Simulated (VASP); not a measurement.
# Si20H8Cl3 in VASP: single point with PBE

Aim: the single point of Si20H8Cl3 with PBE.

Program: VASP 6.6.1. These are calculated values, not measurements. Logs are shortened: lines on timing, memory, paths and dates and some standing lists are left out, and cuts for length are marked.

## (1) The cell of the first run

The cell holds a slab with vacuum, 31 atoms: a = 7.679 Å, b = 7.679 Å, c = 21.220 Å, α = 90.00°, β = 90.00°, γ = 90.00°.

## (2) Single point, PBE

Contents of INCAR:

```
PREC = Accurate ; ENCUT = 400
EDIFF = 1E-6 ; ISMEAR = -1
SIGMA = 0.02 ; LREAL = Auto
LASPH = T ; NELM = 120
ALGO = Normal ; ISIF = 2
LWAVE = F ; LCHARG = F
GGA = PE ; NBANDS = 76
GGA_COMPAT = F ; NELMDL = -8
```

Contents of KPOINTS:

```
regular mesh
0
Gamma
  1 1 1
```

Contents of POSCAR:

```
Si20H8Cl3
1.0
    7.6791800000      0.0000000000      0.0000000000
    0.0000000000      7.6791800000      0.0000000000
    0.0000000000      0.0000000000     21.2197350000
H Si Cl
8 20 3
Direct
    0.4093920000      0.0000000000      0.0471259000
    0.0906080000      0.0000000000      0.0471259000
    0.9093920000      0.0000000000      0.0471259000
    0.5906080000      0.0000000000      0.0471259000
    0.4093920000      0.5000000000      0.0471259000
    0.0906080000      0.5000000000      0.0471259000
    0.9093920000      0.5000000000      0.0471259000
    0.5906080000      0.5000000000      0.0471259000
    0.2500000000      0.0000000000      0.0879134000
    0.7500000000      0.0000000000      0.0879134000
    0.2500000000      0.5000000000      0.0879134000
    0.7500000000      0.5000000000      0.0879134000
    0.2500000000      0.2494778431      0.1491518621
    0.7500000000      0.2501534517      0.1475980739
    0.2500000000      0.7513294206      0.1530210205
    0.7500000000      0.7490661813      0.1514705812
   -0.0013363540      0.2514118742      0.2075613905
    0.5013363540      0.2514118742      0.2075613905
   -0.0026111878      0.7496213513      0.2160470606
    0.5026111878      0.7496213513      0.2160470606
   -0.0114595177      0.0056258466      0.2750766581
    0.5114595177      0.0056258466      0.2750766581
   -0.0038299373      0.4932457568      0.2748781469
    0.5038299373      0.4932457568      0.2748781469
    0.2500000000      0.1148990480      0.2978860870
    0.7500000000      0.1001823381      0.3339612316
    0.2500000000      0.4102875148      0.3252262579
    0.7500000000      0.4163686166      0.3316085292
    0.7500000000      0.0114767821      0.4262942518
    0.2500000000      0.4351340382      0.4231765508
    0.7500000000      0.5159590791      0.4225533078
```

Potentials or basis: VASP PAW PBE potentials, release 64 (H, Si, Cl).

Command:

```sh
cat potpaw_PBE.64/H/POTCAR potpaw_PBE.64/Si/POTCAR potpaw_PBE.64/Cl/POTCAR > POTCAR
mpirun -np 1 vasp_gam > vasp.out
```

OUTCAR:

```text
PREC = Accurate
   ENCUT = 400
   EDIFF = 1E-6
   ISMEAR = -1
   LREAL = Auto
   LASPH = T
   NELM = 120
   ISIF = 2
   GGA = PE
   NELMDL = -8

 ion  position               nearest neighbor table
   1  0.409  0.000  0.047-   9 1.50
   2  0.091  0.000  0.047-   9 1.50
   3  0.909  0.000  0.047-  10 1.50
   4  0.591  0.000  0.047-  10 1.50
   5  0.409  0.500  0.047-  11 1.50
   6  0.091  0.500  0.047-  11 1.50
   7  0.909  0.500  0.047-  12 1.50
   8  0.591  0.500  0.047-  12 1.50
   9  0.250  0.000  0.088-   1 1.50   2 1.50  13 2.31  15 2.36
  10  0.750  0.000  0.088-   3 1.50   4 1.50  14 2.30  16 2.35
  11  0.250  0.500  0.088-   5 1.50   6 1.50  13 2.32  15 2.37
  12  0.750  0.500  0.088-   7 1.50   8 1.50  14 2.30  16 2.34
  13  0.250  0.249  0.149-  17 2.29  18 2.29   9 2.31  11 2.32
  14  0.750  0.250  0.148-  17 2.29  18 2.29  12 2.30  10 2.30
  15  0.250  0.751  0.153-  19 2.36  20 2.36   9 2.36  11 2.37
  16  0.750  0.749  0.151-  12 2.34  19 2.34  20 2.34  10 2.35
  17  0.999  0.251  0.208-  13 2.29  14 2.29  23 2.34  21 2.37  25 2.92
  18  0.501  0.251  0.208-  13 2.29  14 2.29  24 2.34  22 2.37  25 2.92
  19  0.997  0.750  0.216-  23 2.33  21 2.33  16 2.34  15 2.36
  20  0.503  0.750  0.216-  24 2.33  22 2.33  16 2.34  15 2.36
  21  0.989  0.006  0.275-  25 2.23  19 2.33  26 2.33  17 2.37
  22  0.511  0.006  0.275-  25 2.23  20 2.33  26 2.33  18 2.37
  23  0.996  0.493  0.275-  27 2.31  28 2.32  19 2.33  17 2.34
  24  0.504  0.493  0.275-  27 2.31  28 2.32  20 2.33  18 2.34
  25  0.250  0.115  0.298-  21 2.23  22 2.23  27 2.34  18 2.92  17 2.92
  26  0.750  0.100  0.334-  29 2.07  22 2.33  21 2.33  28 2.43
  27  0.250  0.410  0.325-  30 2.09  24 2.31  23 2.31  25 2.34
  28  0.750  0.416  0.332-  31 2.08  24 2.32  23 2.32  26 2.43
  29  0.750  0.011  0.426-  26 2.07
  30  0.250  0.435  0.423-  27 2.09
  31  0.750  0.516  0.423-  28 2.08

  LATTYP: Found a simple tetragonal cell.
 ALAT       =     7.6791800000
 C/A-ratio  =     2.7632813660

  Lattice vectors:

 A1 = (   7.6791800000,   0.0000000000,   0.0000000000)
 A2 = (   0.0000000000,   7.6791800000,   0.0000000000)
 A3 = (   0.0000000000,   0.0000000000,  21.2197350000)

Analysis of symmetry for initial positions (statically):
=====================================================================
 Subroutine PRICEL returns:
 Original cell was already a primitive cell.

 Routine SETGRP: Setting up the symmetry group for a
 simple tetragonal supercell.

 Subroutine GETGRP returns: Found  2 space group operations
 (whereof  1 operations were pure point group operations)
 out of a pool of 16 trial point group operations.

The static configuration has the point symmetry C_1 .
 The point group associated with its full space group is C_1h.

Analysis of symmetry for dynamics (positions and initial velocities):
=====================================================================
 Subroutine PRICEL returns:
 Original cell was already a primitive cell.

 Routine SETGRP: Setting up the symmetry group for a
 simple tetragonal supercell.

 Subroutine GETGRP returns: Found  2 space group operations
 (whereof  1 operations were pure point group operations)
 out of a pool of 16 trial point group operations.

The dynamic configuration has the point symmetry C_1 .
 The point group associated with its full space group is C_1h.

 Subroutine INISYM returns: Found  2 space group operations
 (whereof  1 operations are pure point group operations),
 and found     1 'primitive' translations

----------------------------------------------------------------------------------------

                                     Primitive cell

  volume of cell :    1251.3236

  direct lattice vectors                    reciprocal lattice vectors
     7.679180000  0.000000000  0.000000000     0.130222237  0.000000000  0.000000000
     0.000000000  7.679180000  0.000000000     0.000000000  0.130222237  0.000000000
     0.000000000  0.000000000 21.219735000     0.000000000  0.000000000  0.047125942

  length of vectors
     7.679180000  7.679180000 21.219735000     0.130222237  0.130222237  0.047125942

  position of ions in fractional coordinates (direct lattice)
     0.409392000  0.000000000  0.047125900
     0.090608000  0.000000000  0.047125900
     0.909392000  0.000000000  0.047125900
     0.590608000  0.000000000  0.047125900
     0.409392000  0.500000000  0.047125900
     0.090608000  0.500000000  0.047125900
[... 23 lines left out ...]
     0.250000000  0.435134038  0.423176551
     0.750000000  0.515959079  0.422553308

  ion indices of the primitive-cell ions
   primitive index   ion index
                 1           1
                 2           2
                 3           3
                 4           4
                 5           5
                 6           6
[... 23 lines left out ...]
                30          30
                31          31

----------------------------------------------------------------------------------------

 KPOINTS: regular mesh

Automatic generation of k-mesh.
 Grid dimensions read from file:
 generate k-points for:    1    1    1

 Generating k-lattice:

  Cartesian coordinates                     Fractional coordinates (reciprocal lattice)
     0.130222237  0.000000000  0.000000000     1.000000000  0.000000000  0.000000000
     0.000000000  0.130222237  0.000000000     0.000000000  1.000000000  0.000000000
     0.000000000  0.000000000  0.047125942     0.000000000  0.000000000  1.000000000

  Length of vectors
     0.130222237  0.130222237  0.047125942

  Shift w.r.t. Gamma in fractional coordinates (k-lattice)
     0.000000000  0.000000000  0.000000000

 Subroutine IBZKPT returns following result:
 ===========================================

 Found      1 irreducible k-points:

 Following reciprocal coordinates:
            Coordinates               Weight
  0.000000  0.000000  0.000000      1.000000
   k-points           NKPTS =      1   k-points in BZ     NKDIM =      1   number of bands    NBANDS=     76
   number of dos      NEDOS =    301   number of ions     NIONS =     31
   total plane-waves  NPLWV = 350000
   dimension x,y,z NGX =    50 NGY =   50 NGZ =  140
   dimension x,y,z NGXF=   100 NGYF=  100 NGZF=  280
   ions per type =               8  20   3
   NGX,Y,Z   is equivalent  to a cutoff of  10.82, 10.82, 10.97 a.u.
   NGXF,Y,Z  is equivalent  to a cutoff of  21.65, 21.65, 21.94 a.u.
 SYSTEM =  unknown system
   PREC   = accura    normal or accurate (medium, high low for compatibility)
   ISTART =      0    job   : 0-new  1-cont  2-samecut
   ICHARG =      2    charge: 1-file 2-atom 10-const
   ISPIN  =      1    spin polarized calculation?
   LNONCOLLINEAR =      F non collinear calculations
   LSORBIT =      F    spin-orbit coupling
   LASPH  =      T    aspherical Exc in radial PAW
   ENCUT  =  400.0 eV  29.40 Ry    5.42 a.u.  12.52 12.52 34.60*2*pi/ulx,y,z
   NELM   =    120;   NELMIN=  2; NELMDL= -8     # of ELM steps
   EDIFF  = 0.1E-05   stopping-criterion for ELM
   LREAL  =      T    real-space projection
   EDIFFG = 0.1E-04   stopping-criterion for IOM
   NSW    =      0    number of steps for IOM
   IBRION =     -1    ionic relax: 0-MD 1-quasi-New 2-CG
   NFREE  =      0    steps in history (QN), initial steepest desc. (CG)
   ISIF   =      2    stress and relaxation
   ISYM   =      2    0-nonsym 1-usesym 2-fastsym
   POTIM  = 0.5000    time-step for ionic-motion
   TEBEG  =    0.0;   TEEND  =   0.0 temperature during run
   PSTRESS=    0.0 pullay stress
   NELECT =     109.0000    total number of electrons
   NUPDOWN=      -1.0000    fix difference up-down
   EMIN   =  10.00;   EMAX   =-10.00  energy-range for DOS
   EFERMI =   0.00;   METHOD = LEGACY
   ISMEAR =    -1;   SIGMA  =   0.02  broadening in eV -4-tet -1-fermi 0-gaus
   EFERMI_NEDOS =   21; number of points for ismear=-14 and -15
   IALGO  =     38    algorithm
   IMIX   =      4    mixing-type and parameters
     AMIX     =   0.40;   BMIX     =  1.00
     AMIX_MAG =   1.60;   BMIX_MAG =  1.00
  volume/ion in A,a.u.               =      40.37       272.40
  Fermi-wavevector in a.u.,A,eV,Ry     =   0.725706  1.371385  7.165489  0.526649
  Thomas-Fermi vector in A             =   1.816495
   LORBIT       =      0    0 simple, 1 ext, 2 COOP (PROOUT), +10 PAW based schemes
   GGA     = PE    functional components
   LHFCALC =     F    Hartree Fock is set to
   AEXX    =    0.0000 exact exchange contribution
   IVDW    =     0    specifies the selected vdW correction
   LEPSILON=     F    determine dielectric tensor
   LRPA    =     F    only Hartree local field effects (RPA)
 non-spin polarized calculation
  energy-cutoff  :      400.00
  volume of cell :     1251.32
 maximum number of plane-waves:     11399
 NGX is ok and might be reduce to    50
   NGX = 25   NGY = 25   NGZ = 69

 number of electron     108.9999985 magnetization

 Free energy of the ion-electron system (eV)
  ---------------------------------------------------
  ext. energy  EPLUGINS =         0.00000000
  ---------------------------------------------------
  free energy    TOTEN  =      -134.14547182 eV

  energy without entropy =     -134.11774593  energy(sigma->0) =     -134.13160887

 E-fermi :  -0.8696     XC(G=0):  -4.3171

 val. band max:       -1.6033526431   @ k =   0.0000   0.0000   0.0000
 cond. band min:      -0.8696035563   @ k =   0.0000   0.0000   0.0000
 fundamental gap:      0.7337490869
 Fermi energy:        -0.8696035563

 k-point     1 :       0.0000    0.0000    0.0000
  band No.  band energies     occupation
      1     -16.9013      2.00000
      2     -16.7823      2.00000
      3     -16.6746      2.00000
      4     -12.8231      2.00000
      5     -11.5293      2.00000
      6     -10.9590      2.00000
[... 58 lines left out ...]
     65       1.4821      0.00000
     66       1.7569      0.00000
 [bands above 66 left out]

------------------------ aborting loop because EDIFF is reached ----------------------------------------

  FORCE on cell =-STRESS in cart. coord.  units (eV):
  Direction    XX          YY          ZZ          XY          YZ          ZX
  --------------------------------------------------------------------------------------
  -------------------------------------------------------------------------------------
  Total       44.3741538     14.5688555     -1.6063148      0.0000000     -0.0261328      0.0000000
  in kB       56.8160471     18.6537593     -2.0567030      0.0000000     -0.0334600      0.0000000
  external PRESSURE =      24.4710345 kB  Pullay stress =       0.0000000 kB

 VOLUME and BASIS-vectors are now :
 -----------------------------------------------------------------------------
  energy-cutoff  :      400.00
  volume of cell :     1251.32
      direct lattice vectors                 reciprocal lattice vectors
     7.679180000  0.000000000  0.000000000     0.130222237  0.000000000  0.000000000
     0.000000000  7.679180000  0.000000000     0.000000000  0.130222237  0.000000000
     0.000000000  0.000000000 21.219735000     0.000000000  0.000000000  0.047125942

 POSITION                                       TOTAL-FORCE (eV/Angst)
 -----------------------------------------------------------------------------------
      3.14379      0.00000      1.00000        -0.902942     -0.050693      0.102834
      0.69580      0.00000      1.00000         0.902942     -0.050693      0.102834
      6.98338      0.00000      1.00000        -0.912924     -0.066221      0.088187
      4.53539      0.00000      1.00000         0.912924     -0.066221      0.088187
      3.14379      3.83959      1.00000        -0.882649      0.067932      0.110153
      0.69580      3.83959      1.00000         0.882649      0.067932      0.110153
[... 23 lines left out ...]
      1.91979      3.34147      8.97969         0.000000     -0.006865     -0.092956
      5.75938      3.96214      8.96647         0.000000     -0.014338     -0.042122
 -----------------------------------------------------------------------------------
    total drift:                               -0.000000      0.003044      0.005130

  FREE ENERGIE OF THE ION-ELECTRON SYSTEM (eV)
  ---------------------------------------------------
  free  energy   TOTEN  =      -134.1454718176 eV

  energy  without entropy=     -134.1177459304  energy(sigma->0) =     -134.13160887
```

Wall time 3.5 min (1 thread of Intel Xeon 8481C, shared host); peak memory 0.72 GiB.

What came out:

| Quantity | Value |
| --- | --- |
| Free energy | -134.1455 eV |
| Largest force | 0.920 eV/Å |
| Band gap on the k mesh | zero (an odd number of electrons rules out a gap without spin polarisation) |

Forces on the atoms (eV/Å):
```
H   -0.903 -0.051  0.103
H    0.903 -0.051  0.103
H   -0.913 -0.066  0.088
H    0.913 -0.066  0.088
H   -0.883  0.068  0.110
H    0.883  0.068  0.110
H   -0.916  0.050  0.062
H    0.916  0.050  0.062
Si   0.000 -0.155 -0.082
Si   0.000 -0.168 -0.307
Si   0.000  0.173  0.032
Si   0.000  0.147 -0.349
Si   0.000 -0.007  0.000
Si   0.000 -0.005 -0.001
Si   0.000  0.007 -0.002
Si   0.000  0.003 -0.003
Si  -0.004  0.008 -0.002
Si   0.004  0.008 -0.002
Si   0.001 -0.007  0.000
Si  -0.001 -0.007  0.000
Si   0.008  0.007  0.000
Si  -0.008  0.007  0.000
Si  -0.002 -0.004  0.001
Si   0.002 -0.004  0.001
Si   0.000 -0.006 -0.006
Si   0.000 -0.011  0.019
Si   0.000  0.007  0.096
Si   0.000  0.013  0.042
Cl   0.000  0.013 -0.030
Cl   0.000 -0.007 -0.093
Cl   0.000 -0.014 -0.042
```

Caveat: the k points lie up to 0.82 Å⁻¹ apart, too coarse for converged energies and pressures of a metal; there is no dipole correction, which matters where the two faces differ; an odd number of electrons without spin polarisation forces a metal; a magnetic or distorted state may lie lower.

The gap in the log of VASP goes by the Fermi energy; the results here count the filled bands.